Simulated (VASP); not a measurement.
# AlAs (F-43m) in VASP: notebook

AlAs is run at these levels: PBE; tasks: single point.

Program: VASP 6.6.1. These are calculated values, not measurements. Logs are shortened: lines on timing, memory, paths and dates and some standing lists are left out, and cuts for length are marked.

## Step 1: The cell of the first run

It takes space group F-43m (No. 216, cubic). Conventional cell: a = 5.729 Å, b = 5.729 Å, c = 5.729 Å, α = 90.00°, β = 90.00°, γ = 90.00°. Within 3.3 Å of Al (site symmetry -43m) lie 4 As at 2.48 Å. Within 3.3 Å of As (site symmetry -43m) lie 4 Al at 2.48 Å.

## Step 2: Single point, PBE

The input, INCAR:

```
  PREC = Accurate
  ENCUT = 500
  EDIFF = 1E-6
  ISMEAR = 0
  SIGMA = 0.02
  LREAL = F
  LASPH = T
  NELM = 120
  ALGO = Normal
  ISIF = 2
  LWAVE = F
  LCHARG = F
  GGA = PE
  NBANDS = 11
  GGA_COMPAT = F
```

The input, KPOINTS:

```
regular mesh
0
Gamma
  8 8 8
```

The input, POSCAR:

```
AlAs
1.0
    0.0000000000      2.8643862713      2.8643862713
    2.8643862713      0.0000000000      2.8643862713
    2.8643862713      2.8643862713      0.0000000000
Al As
1 1
Direct
    0.0000000000      0.0000000000      0.0000000000
    0.2500000000      0.2500000000      0.2500000000
```

Potentials or basis: VASP PAW PBE potentials, release 64 (Al, As).

On the command line:

```bash
cat potpaw_PBE.64/Al/POTCAR potpaw_PBE.64/As/POTCAR > POTCAR
mpirun -np 1 vasp_std > vasp.out
```

OUTCAR:

```text
PREC = Accurate
   ENCUT = 500
   EDIFF = 1E-6
   ISMEAR = 0
   LREAL = F
   LASPH = T
   NELM = 120
   ISIF = 2
   GGA = PE

 ion  position               nearest neighbor table
   1  0.000  0.000  0.000-   2 2.48   2 2.48   2 2.48   2 2.48
   2  0.250  0.250  0.250-   1 2.48   1 2.48   1 2.48   1 2.48

  LATTYP: Found a face centered cubic cell.
 ALAT       =     5.7287725426

  Lattice vectors:

 A1 = (   0.0000000000,   2.8643862713,   2.8643862713)
 A2 = (   2.8643862713,   0.0000000000,   2.8643862713)
 A3 = (   2.8643862713,   2.8643862713,   0.0000000000)

Analysis of symmetry for initial positions (statically):
=====================================================================
 Subroutine PRICEL returns:
 Original cell was already a primitive cell.

 Routine SETGRP: Setting up the symmetry group for a
 face centered cubic supercell.

 Subroutine GETGRP returns: Found 24 space group operations
 (whereof 24 operations were pure point group operations)
 out of a pool of 48 trial point group operations.

The static configuration has the point symmetry T_d .

Analysis of symmetry for dynamics (positions and initial velocities):
=====================================================================
 Subroutine PRICEL returns:
 Original cell was already a primitive cell.

 Routine SETGRP: Setting up the symmetry group for a
 face centered cubic supercell.

 Subroutine GETGRP returns: Found 24 space group operations
 (whereof 24 operations were pure point group operations)
 out of a pool of 48 trial point group operations.

The dynamic configuration has the point symmetry T_d .

 Subroutine INISYM returns: Found 24 space group operations
 (whereof 24 operations are pure point group operations),
 and found     1 'primitive' translations

----------------------------------------------------------------------------------------

                                     Primitive cell

  volume of cell :      47.0029

  direct lattice vectors                    reciprocal lattice vectors
     0.000000000  2.864386271  2.864386271    -0.174557463  0.174557463  0.174557463
     2.864386271  0.000000000  2.864386271     0.174557463 -0.174557463  0.174557463
     2.864386271  2.864386271  0.000000000     0.174557463  0.174557463 -0.174557463

  length of vectors
     4.050853913  4.050853913  4.050853913     0.302342394  0.302342394  0.302342394

  position of ions in fractional coordinates (direct lattice)
     0.000000000  0.000000000  0.000000000
     0.250000000  0.250000000  0.250000000

  ion indices of the primitive-cell ions
   primitive index   ion index
                 1           1
                 2           2

----------------------------------------------------------------------------------------

 KPOINTS: regular mesh

Automatic generation of k-mesh.
 Grid dimensions read from file:
 generate k-points for:    8    8    8

 Generating k-lattice:

  Cartesian coordinates                     Fractional coordinates (reciprocal lattice)
    -0.021819683  0.021819683  0.021819683     0.125000000  0.000000000  0.000000000
     0.021819683 -0.021819683  0.021819683     0.000000000  0.125000000  0.000000000
     0.021819683  0.021819683 -0.021819683     0.000000000  0.000000000  0.125000000

  Length of vectors
     0.037792799  0.037792799  0.037792799

  Shift w.r.t. Gamma in fractional coordinates (k-lattice)
     0.000000000  0.000000000  0.000000000

 Subroutine IBZKPT returns following result:
 ===========================================

 Found     29 irreducible k-points:

 Following reciprocal coordinates:
            Coordinates               Weight
  0.000000  0.000000  0.000000      1.000000
  0.125000  0.000000  0.000000      8.000000
  0.250000  0.000000  0.000000      8.000000
  0.375000  0.000000  0.000000      8.000000
  0.500000  0.000000  0.000000      4.000000
  0.125000  0.125000  0.000000      6.000000
[... 16 lines left out ...]
  0.500000  0.250000  0.125000     48.000000
 -0.375000  0.250000  0.125000     24.000000
 [... further k-points ...]
   k-points           NKPTS =     29   k-points in BZ     NKDIM =     29   number of bands    NBANDS=     11
   number of dos      NEDOS =    301   number of ions     NIONS =      2
   total plane-waves  NPLWV =  27000
   dimension x,y,z NGX =    30 NGY =   30 NGZ =   30
   dimension x,y,z NGXF=    60 NGYF=   60 NGZF=   60
   ions per type =               1   1
   NGX,Y,Z   is equivalent  to a cutoff of  12.31, 12.31, 12.31 a.u.
   NGXF,Y,Z  is equivalent  to a cutoff of  24.62, 24.62, 24.62 a.u.
 SYSTEM =  unknown system
   PREC   = accura    normal or accurate (medium, high low for compatibility)
   ISTART =      0    job   : 0-new  1-cont  2-samecut
   ICHARG =      2    charge: 1-file 2-atom 10-const
   ISPIN  =      1    spin polarized calculation?
   LNONCOLLINEAR =      F non collinear calculations
   LSORBIT =      F    spin-orbit coupling
   LASPH  =      T    aspherical Exc in radial PAW
   ENCUT  =  500.0 eV  36.75 Ry    6.06 a.u.   7.39  7.39  7.39*2*pi/ulx,y,z
   NELM   =    120;   NELMIN=  2; NELMDL= -5     # of ELM steps
   EDIFF  = 0.1E-05   stopping-criterion for ELM
   LREAL  =      F    real-space projection
[... 7 lines left out ...]
   TEBEG  =    0.0;   TEEND  =   0.0 temperature during run
   PSTRESS=    0.0 pullay stress
   NELECT =       8.0000    total number of electrons
   NUPDOWN=      -1.0000    fix difference up-down
   EMIN   =  10.00;   EMAX   =-10.00  energy-range for DOS
   EFERMI =   0.00;   METHOD = LEGACY
   ISMEAR =     0;   SIGMA  =   0.02  broadening in eV -4-tet -1-fermi 0-gaus
   EFERMI_NEDOS =   21; number of points for ismear=-14 and -15
   IALGO  =     38    algorithm
   IMIX   =      4    mixing-type and parameters
     AMIX     =   0.40;   BMIX     =  1.00
     AMIX_MAG =   1.60;   BMIX_MAG =  1.00
  volume/ion in A,a.u.               =      23.50       158.60
  Fermi-wavevector in a.u.,A,eV,Ry     =   0.907256  1.714465 11.199142  0.823114
  Thomas-Fermi vector in A             =   2.031042
   LORBIT       =      0    0 simple, 1 ext, 2 COOP (PROOUT), +10 PAW based schemes
   GGA     = PE    functional components
   LHFCALC =     F    Hartree Fock is set to
   AEXX    =    0.0000 exact exchange contribution
   IVDW    =     0    specifies the selected vdW correction
   LEPSILON=     F    determine dielectric tensor
   LRPA    =     F    only Hartree local field effects (RPA)
 non-spin polarized calculation
 Gauss-broadening in eV      SIGMA  =   0.02
  energy-cutoff  :      500.00
  volume of cell :       47.00
 maximum number of plane-waves:      1243
 NGX is ok and might be reduce to    30

 number of electron       7.9999999 magnetization

 Free energy of the ion-electron system (eV)
  ---------------------------------------------------
  ext. energy  EPLUGINS =         0.00000000
  ---------------------------------------------------
  free energy    TOTEN  =        -9.38800579 eV

  energy without entropy =       -9.38800579  energy(sigma->0) =       -9.38800579

 E-fermi :   3.7525     XC(G=0):  -8.9028

 val. band max:        3.5900797190   @ k =   0.0000   0.0000   0.0000
 cond. band min:       5.0852599670   @ k =   0.5000   0.5000   0.0000
 fundamental gap:      1.4951802480
 Fermi energy:         3.7525429019

 k-point     1 :       0.0000    0.0000    0.0000
  band No.  band energies     occupation
      1      -8.0781      2.00000
      2       3.5901      2.00000
      3       3.5901      2.00000
      4       3.5901      2.00000
      5       5.3691      0.00000
      6       7.8163      0.00000
      7       7.8163      0.00000
      8       7.8163      0.00000
      9      12.2704      0.00000
     10      12.5314      0.00000
     11      12.5314      0.00000

 k-point     2 :       0.1250    0.0000    0.0000
  band No.  band energies     occupation
      1      -7.9322      2.00000
      2       2.1656      2.00000
      3       3.4346      2.00000
      4       3.4346      2.00000
      5       6.1693      0.00000
      6       8.0892      0.00000
      7       8.0892      0.00000
      8       8.1731      0.00000
      9      11.9497      0.00000
     10      11.9497      0.00000
     11      12.9903      0.00000

 k-point     3 :       0.2500    0.0000    0.0000
  band No.  band energies     occupation
      1      -7.5288      2.00000
      2       0.2666      2.00000
      3       3.1266      2.00000
      4       3.1266      2.00000
      5       6.0558      0.00000
      6       8.4341      0.00000
      7       8.4341      0.00000
      8       9.8344      0.00000
      9      11.8395      0.00000
     10      11.8395      0.00000
     11      12.8796      0.00000

 k-point     4 :       0.3750    0.0000    0.0000
  band No.  band energies     occupation
      1      -7.0116      2.00000
      2      -1.2209      2.00000
      3       2.8797      2.00000
      4       2.8797      2.00000
      5       5.7272      0.00000
      6       8.3480      0.00000
      7       8.3480      0.00000
      8      11.1813      0.00000
      9      13.0818      0.00000
     10      13.0818      0.00000
     11      13.1040      0.00000
[... 239 lines left out ...]
 k-point    22 :       0.3750    0.2500    0.1250
  band No.  band energies     occupation
      1      -7.1922      2.00000
      2      -0.1202      2.00000
      3       1.7113      2.00000
      4       2.6470      2.00000
      5       7.1442      0.00000
      6       7.6896      0.00000
      7       8.8624      0.00000
      8       9.9849      0.00000
      9      11.6261      0.00000
     10      13.8642      0.00000
     11      15.3700      0.00000

 k-point    23 :       0.5000    0.2500    0.1250
  band No.  band energies     occupation
      1      -6.7285      2.00000
      2      -1.0888      2.00000
      3       1.1402      2.00000
      4       2.2824      2.00000
      5       7.1959      0.00000
      6       7.9748      0.00000
      7       9.2774      0.00000
      8      10.3387      0.00000
      9      12.7573      0.00000
     10      13.9619      0.00000
     11      15.5808      0.00000

 k-point    24 :      -0.3750    0.2500    0.1250
  band No.  band energies     occupation
      1      -6.4916      2.00000
      2      -1.5420      2.00000
      3       0.9893      2.00000
      4       2.1077      2.00000
      5       7.1691      0.00000
      6       7.8006      0.00000
      7      10.1273      0.00000
      8      11.0911      0.00000
      9      11.8073      0.00000
     10      14.4513      0.00000
     11      15.6714      0.00000

 [... further k-points ...]

------------------------ aborting loop because EDIFF is reached ----------------------------------------

  FORCE on cell =-STRESS in cart. coord.  units (eV):
  Direction    XX          YY          ZZ          XY          YZ          ZX
  --------------------------------------------------------------------------------------
  -------------------------------------------------------------------------------------
  Total        0.0423844      0.0423844      0.0423844      0.0000000      0.0000000     -0.0000000
  in kB        1.4447485      1.4447485      1.4447485      0.0000000      0.0000000     -0.0000000
  external PRESSURE =       1.4447485 kB  Pullay stress =       0.0000000 kB

 VOLUME and BASIS-vectors are now :
 -----------------------------------------------------------------------------
  energy-cutoff  :      500.00
  volume of cell :       47.00
      direct lattice vectors                 reciprocal lattice vectors
     0.000000000  2.864386271  2.864386271    -0.174557463  0.174557463  0.174557463
     2.864386271  0.000000000  2.864386271     0.174557463 -0.174557463  0.174557463
     2.864386271  2.864386271  0.000000000     0.174557463  0.174557463 -0.174557463

 POSITION                                       TOTAL-FORCE (eV/Angst)
 -----------------------------------------------------------------------------------
      0.00000      0.00000      0.00000         0.000000      0.000000      0.000000
      1.43219      1.43219      1.43219        -0.000000     -0.000000     -0.000000
 -----------------------------------------------------------------------------------
    total drift:                               -0.000000     -0.000000     -0.000000

  FREE ENERGIE OF THE ION-ELECTRON SYSTEM (eV)
  ---------------------------------------------------
  free  energy   TOTEN  =        -9.3880057874 eV

  energy  without entropy=       -9.3880057874  energy(sigma->0) =       -9.38800579
```

Wall time 12 s (1 thread of Intel Xeon Platinum 8259CL at 2.50GHz (Skylake/Cascade Lake), shared host); peak memory 0.17 GiB.

Results:

```yaml
Free_energy: -9.3880 eV
Pressure: 0.1 GPa
Band_gap_on_the_k_mesh: 1.50 eV (least direct gap 1.78 eV)
```

A k mesh can miss the band edges. A hybrid or GW would open this gap; PBE tends to underestimate it.

(Part 1 of 2 ends here.)
